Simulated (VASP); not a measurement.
# CoSn2 (I4/mcm) in VASP: single point with PBEsol

Aim: the single point of CoSn2 with PBEsol.

Program: VASP 6.6.1. These are calculated values, not measurements. Logs are shortened: lines on timing, memory, paths and dates and some standing lists are left out, and cuts for length are marked.

**1. The cell of the first run**

Symmetry: I4/mcm, No. 140, tetragonal system. Conventional cell: a = 5.966 Å, b = 5.966 Å, c = 5.128 Å, α = 90.00°, β = 90.00°, γ = 90.00°. Within 3.4 Å of Co (site symmetry 422) lie 2 Co at 2.56 Å and 8 Sn at 2.57 Å. Sn (site symmetry m2m) has 4 Co at 2.57 Å and 11 Sn at 2.81 to 3.24 Å within 3.4 Å.

**2. Single point, PBEsol (strain -0.050 along x and y, -0.050 along z)**

File INCAR:

```
SYSTEM = CoSn2
ALGO = Fast
EDIFF = 1E-6
ENCUT = 520
GGA = PS
ISIF = 2
ISMEAR = 0
LASPH = .TRUE.
LCHARG = .FALSE.
LREAL = .FALSE.
LWAVE = .FALSE.
NBANDS = 46
NELM = 80
PREC = Accurate
SIGMA = 0.15
```

File KPOINTS:

```
k-points
0
G
  12 12 12
  0 0 0
```

File POSCAR:

```
CoSn2
1.0
   -2.9827958140      2.9827958140      2.5638203688
    2.9827958140     -2.9827958140      2.5638203688
    2.9827958140      2.9827958140     -2.5638203688
Co Sn
2 4
Direct
    0.2500000000      0.2500000000      0.0000000000
    0.7500000000      0.7500000000      0.0000000000
    0.6663276314      0.1663276314      0.8326552628
    0.1663276314      0.3336723686      0.5000000000
    0.3336723686      0.8336723686      0.1673447372
    0.8336723686      0.6663276314      0.5000000000
```

Potentials or basis: VASP PAW PBE potentials, release 64 (Co, Sn_d).

Launch:

```sh
> cat potpaw_PBE.64/Co/POTCAR potpaw_PBE.64/Sn_d/POTCAR > POTCAR
> mpirun -np 1 vasp_std > vasp.out
```

OUTCAR:

```text
SYSTEM = CoSn2
   EDIFF = 1E-6
   ENCUT = 520
   GGA = PS
   ISIF = 2
   ISMEAR = 0
   LASPH = .TRUE.
   LREAL = .FALSE.
   NELM = 80
   PREC = Accurate

 ion  position               nearest neighbor table
   1  0.250  0.250  0.000-   2 2.56   2 2.56   6 2.57   3 2.57   4 2.57   5 2.57   4 2.57   6 2.57
                             3 2.57   5 2.57
   2  0.750  0.750  0.000-   1 2.56   1 2.56   5 2.57   3 2.57   5 2.57   6 2.57   6 2.57   3 2.57
                             4 2.57   4 2.57
   3  0.666  0.166  0.833-   1 2.57   2 2.57   1 2.57   2 2.57   5 2.81   5 2.93   5 2.93   4 3.15
                             6 3.15   6 3.15   4 3.15   4 3.24   6 3.24   6 3.24   4 3.24
   4  0.166  0.334  0.500-   2 2.57   1 2.57   1 2.57   2 2.57   6 2.81   6 2.93   6 2.93   5 3.15
                             5 3.15   3 3.15   3 3.15   3 3.24   5 3.24   5 3.24   3 3.24
   5  0.334  0.834  0.167-   1 2.57   2 2.57   1 2.57   2 2.57   3 2.81   3 2.93   3 2.93   4 3.15
                             6 3.15   6 3.15   4 3.15   6 3.24   4 3.24   4 3.24   6 3.24
   6  0.834  0.666  0.500-   1 2.57   2 2.57   2 2.57   1 2.57   4 2.81   4 2.93   4 2.93   3 3.15
                             5 3.15   5 3.15   3 3.15   3 3.24   5 3.24   3 3.24   5 3.24

  LATTYP: Found a body centered tetragonal cell.
 ALAT       =     5.9655916280
 C/A-ratio  =     0.8595359953

  Lattice vectors:

 A1 = (  -2.9827958140,   2.9827958140,   2.5638203688)
 A2 = (   2.9827958140,  -2.9827958140,   2.5638203688)
 A3 = (   2.9827958140,   2.9827958140,  -2.5638203688)

Analysis of symmetry for initial positions (statically):
=====================================================================
 Subroutine PRICEL returns:
 Original cell was already a primitive cell.

 Routine SETGRP: Setting up the symmetry group for a
 body centered tetragonal supercell.

 Subroutine GETGRP returns: Found 16 space group operations
 (whereof  8 operations were pure point group operations)
 out of a pool of 16 trial point group operations.

The static configuration has the point symmetry C_4h.
 The point group associated with its full space group is D_4h.

Analysis of symmetry for dynamics (positions and initial velocities):
=====================================================================
 Subroutine PRICEL returns:
 Original cell was already a primitive cell.

 Routine SETGRP: Setting up the symmetry group for a
 body centered tetragonal supercell.

 Subroutine GETGRP returns: Found 16 space group operations
 (whereof  8 operations were pure point group operations)
 out of a pool of 16 trial point group operations.

The dynamic configuration has the point symmetry C_4h.
 The point group associated with its full space group is D_4h.

 Subroutine INISYM returns: Found 16 space group operations
 (whereof  8 operations are pure point group operations),
 and found     1 'primitive' translations

----------------------------------------------------------------------------------------

                                     Primitive cell

  volume of cell :      91.2420

  direct lattice vectors                    reciprocal lattice vectors
    -2.982795814  2.982795814  2.563820369     0.000000000  0.167627968  0.195021463
     2.982795814 -2.982795814  2.563820369     0.167627968  0.000000000  0.195021463
     2.982795814  2.982795814 -2.563820369     0.167627968  0.167627968  0.000000000

  length of vectors
     4.936326227  4.936326227  4.936326227     0.257162413  0.257162413  0.237061745

  position of ions in fractional coordinates (direct lattice)
     0.250000000  0.250000000  0.000000000
     0.750000000  0.750000000  0.000000000
     0.666327631  0.166327631  0.832655263
     0.166327631  0.333672369  0.500000000
     0.333672369  0.833672369  0.167344737
     0.833672369  0.666327631  0.500000000

  ion indices of the primitive-cell ions
   primitive index   ion index
                 1           1
                 2           2
                 3           3
                 4           4
                 5           5
                 6           6

----------------------------------------------------------------------------------------

 KPOINTS: k-points

Automatic generation of k-mesh.
 Grid dimensions read from file:
 generate k-points for:   12   12   12

 Generating k-lattice:

  Cartesian coordinates                     Fractional coordinates (reciprocal lattice)
     0.000000000  0.013968997  0.016251789     0.083333333  0.000000000  0.000000000
     0.013968997  0.000000000  0.016251789     0.000000000  0.083333333  0.000000000
     0.013968997  0.013968997  0.000000000     0.000000000  0.000000000  0.083333333

  Length of vectors
     0.021430201  0.021430201  0.019755145

  Shift w.r.t. Gamma in fractional coordinates (k-lattice)
     0.000000000  0.000000000  0.000000000

 Subroutine IBZKPT returns following result:
 ===========================================

 Found    163 irreducible k-points:

 Following reciprocal coordinates:
            Coordinates               Weight
  0.000000  0.000000  0.000000      1.000000
  0.083333 -0.000000  0.000000      8.000000
  0.166667 -0.000000  0.000000      8.000000
  0.250000 -0.000000  0.000000      8.000000
  0.333333 -0.000000  0.000000      8.000000
  0.416667  0.000000 -0.000000      8.000000
[... 16 lines left out ...]
  0.500000  0.166667  0.000000     16.000000
 -0.416667  0.166667  0.000000     16.000000
 [... further k-points ...]
   k-points           NKPTS =    163   k-points in BZ     NKDIM =    163   number of bands    NBANDS=     46
   number of dos      NEDOS =    301   number of ions     NIONS =      6
   total plane-waves  NPLWV =  64000
   dimension x,y,z NGX =    40 NGY =   40 NGZ =   40
   dimension x,y,z NGXF=    80 NGYF=   80 NGZF=   80
   ions per type =               2   4
   NGX,Y,Z   is equivalent  to a cutoff of  13.47, 13.47, 13.47 a.u.
   NGXF,Y,Z  is equivalent  to a cutoff of  26.94, 26.94, 26.94 a.u.
 SYSTEM =  CoSn2
   PREC   = accura    normal or accurate (medium, high low for compatibility)
   ISTART =      0    job   : 0-new  1-cont  2-samecut
   ICHARG =      2    charge: 1-file 2-atom 10-const
   ISPIN  =      1    spin polarized calculation?
   LNONCOLLINEAR =      F non collinear calculations
   LSORBIT =      F    spin-orbit coupling
   LASPH  =      T    aspherical Exc in radial PAW
   ENCUT  =  520.0 eV  38.22 Ry    6.18 a.u.   9.18  9.18  9.18*2*pi/ulx,y,z
   NELM   =     80;   NELMIN=  2; NELMDL= -5     # of ELM steps
   EDIFF  = 0.1E-05   stopping-criterion for ELM
   LREAL  =      F    real-space projection
[... 7 lines left out ...]
   TEBEG  =    0.0;   TEEND  =   0.0 temperature during run
   PSTRESS=    0.0 pullay stress
   NELECT =      74.0000    total number of electrons
   NUPDOWN=      -1.0000    fix difference up-down
   EMIN   =  10.00;   EMAX   =-10.00  energy-range for DOS
   EFERMI =   0.00;   METHOD = LEGACY
   ISMEAR =     0;   SIGMA  =   0.15  broadening in eV -4-tet -1-fermi 0-gaus
   EFERMI_NEDOS =   21; number of points for ismear=-14 and -15
   IALGO  =     68    algorithm
   IMIX   =      4    mixing-type and parameters
     AMIX     =   0.40;   BMIX     =  1.00
     AMIX_MAG =   1.60;   BMIX_MAG =  1.00
  volume/ion in A,a.u.               =      15.21       102.62
  Fermi-wavevector in a.u.,A,eV,Ry     =   1.526701  2.885046 31.712657  2.330815
  Thomas-Fermi vector in A             =   2.634698
   LORBIT       =      0    0 simple, 1 ext, 2 COOP (PROOUT), +10 PAW based schemes
   GGA     = PS    functional components
   LHFCALC =     F    Hartree Fock is set to
   AEXX    =    0.0000 exact exchange contribution
   IVDW    =     0    specifies the selected vdW correction
   LEPSILON=     F    determine dielectric tensor
   LRPA    =     F    only Hartree local field effects (RPA)
 non-spin polarized calculation
 RMM-DIIS sequential band-by-band and
 Gauss-broadening in eV      SIGMA  =   0.15
  energy-cutoff  :      520.00
  volume of cell :       91.24
 maximum number of plane-waves:      2497
 NGX is ok and might be reduce to    40
   NGX = 19   NGY = 19   NGZ = 19

 number of electron      73.9999993 magnetization

 Free energy of the ion-electron system (eV)
  ---------------------------------------------------
  ext. energy  EPLUGINS =         0.00000000
  ---------------------------------------------------
  free energy    TOTEN  =       -32.20501010 eV

  energy without entropy =      -32.17411803  energy(sigma->0) =      -32.18956406

 E-fermi :  13.3812     XC(G=0): -12.9431

 val. band max:       13.3802050964   @ k =  -0.2500   0.4167   0.2500
 cond. band min:      13.3863528715   @ k =  -0.4167   0.5000   0.2500
 fundamental gap:      0.0061477751
 Fermi energy:        13.3811855098

 k-point     1 :       0.0000    0.0000    0.0000
  band No.  band energies     occupation
      1      -8.3973      2.00000
      2      -8.3903      2.00000
      3      -8.3424      2.00000
      4      -8.3424      2.00000
      5      -8.3261      2.00000
      6      -8.3076      2.00000
[... 38 lines left out ...]
     45      18.9336      0.00000
     46      19.6730      0.00000

 k-point     2 :       0.0833   -0.0000    0.0000
  band No.  band energies     occupation
      1      -8.3992      2.00000
      2      -8.3890      2.00000
      3      -8.3611      2.00000
      4      -8.3572      2.00000
      5      -8.3513      2.00000
      6      -8.2936      2.00000
[... 38 lines left out ...]
     45      18.9982      0.00000
     46      19.9210      0.00000

 k-point     3 :       0.1667   -0.0000    0.0000
  band No.  band energies     occupation
      1      -8.4212      2.00000
      2      -8.4094      2.00000
      3      -8.3854      2.00000
      4      -8.3609      2.00000
      5      -8.3505      2.00000
      6      -8.2860      2.00000
[... 1018 lines left out ...]
     45      18.8493      0.00000
     46      19.1958      0.00000

 k-point    24 :      -0.4167    0.1667    0.0000
  band No.  band energies     occupation
      1      -8.4723      2.00000
      2      -8.4394      2.00000
      3      -8.4185      2.00000
      4      -8.3301      2.00000
      5      -8.3234      2.00000
      6      -8.2890      2.00000
[... 38 lines left out ...]
     45      18.8525      0.00000
     46      20.1639      0.00000

 [... further k-points ...]
[... 5 lines left out ...]
  --------------------------------------------------------------------------------------
  -------------------------------------------------------------------------------------
  Total       15.3585925     15.3585925     15.2550117      0.0000000     -0.0000000      0.0000000
  in kB      269.6915667    269.6915667    267.8727240      0.0000000     -0.0000000      0.0000000
  external PRESSURE =     269.0852858 kB  Pullay stress =       0.0000000 kB

 VOLUME and BASIS-vectors are now :
 -----------------------------------------------------------------------------
  energy-cutoff  :      520.00
  volume of cell :       91.24
      direct lattice vectors                 reciprocal lattice vectors
    -2.982795814  2.982795814  2.563820369     0.000000000  0.167627968  0.195021463
     2.982795814 -2.982795814  2.563820369     0.167627968  0.000000000  0.195021463
     2.982795814  2.982795814 -2.563820369     0.167627968  0.167627968  0.000000000

 POSITION                                       TOTAL-FORCE (eV/Angst)
 -----------------------------------------------------------------------------------
      0.00000      0.00000      1.28191        -0.000000      0.000000      0.000000
      0.00000      0.00000      3.84573        -0.000000     -0.000000      0.000000
      0.99224      3.97504      0.00000        -0.121012     -0.121012     -0.000000
      1.99055      0.99224      0.00000         0.121012     -0.121012     -0.000000
      1.99055     -0.99224      2.56382         0.121012      0.121012      0.000000
      0.99224      1.99055      2.56382        -0.121012      0.121012      0.000000
 -----------------------------------------------------------------------------------
    total drift:                               -0.000000     -0.000000      0.000000

  FREE ENERGIE OF THE ION-ELECTRON SYSTEM (eV)
  ---------------------------------------------------
  free  energy   TOTEN  =       -32.2050100977 eV

  energy  without entropy=      -32.1741180296  energy(sigma->0) =      -32.18956406
```

Run time: 11 min. Hardware: 1 thread of AMD EPYC 9R45 (Zen 5), shared host; peak memory 0.6 GiB.

Results:

* Free energy: -32.2050 eV
* Pressure: 26.9 GPa
* Largest force: 0.171 eV/Å
* Band gap on the k mesh: zero (bands 37 and 38 overlap by 1.99 eV)

Forces on the atoms (eV/Å):
```
Co   0.000  0.000  0.000
Co   0.000  0.000  0.000
Sn  -0.121 -0.121  0.000
Sn   0.121 -0.121  0.000
Sn   0.121  0.121  0.000
Sn  -0.121  0.121  0.000
```

Levels at points of the mesh, in eV from the Fermi level:
```tsv
k point	band 33	band 34	band 35	band 36	band 37	band 38	band 39	band 40	band 41	band 42
(0.00, 0.00, 0.00)	-2.50	-1.64	-1.48	-1.26	-0.76	-0.76	0.59	0.61	0.89	0.89
(0.50, 0.00, 0.00)	-1.32	-1.32	-0.92	-0.92	0.25	0.25	2.58	2.58	3.72	3.72
(0.50, 0.50, 0.00)	-1.85	-1.43	-1.27	-0.91	-0.75	0.90	1.14	2.13	3.68	4.21
(0.50, 0.50, 0.50)	-1.14	-0.90	-0.90	0.30	0.83	1.90	2.84	2.84	3.08	3.62
```

Caveat: the cell differs from its parent crystal (strain -0.050 along x and y, -0.050 along z); the cell stands under pressure; the PAW data sets were made with another functional, which shifts forces and pressure a little; spin-orbit coupling is left out, which moves the levels of the heavy elements; the run has no spin polarisation.
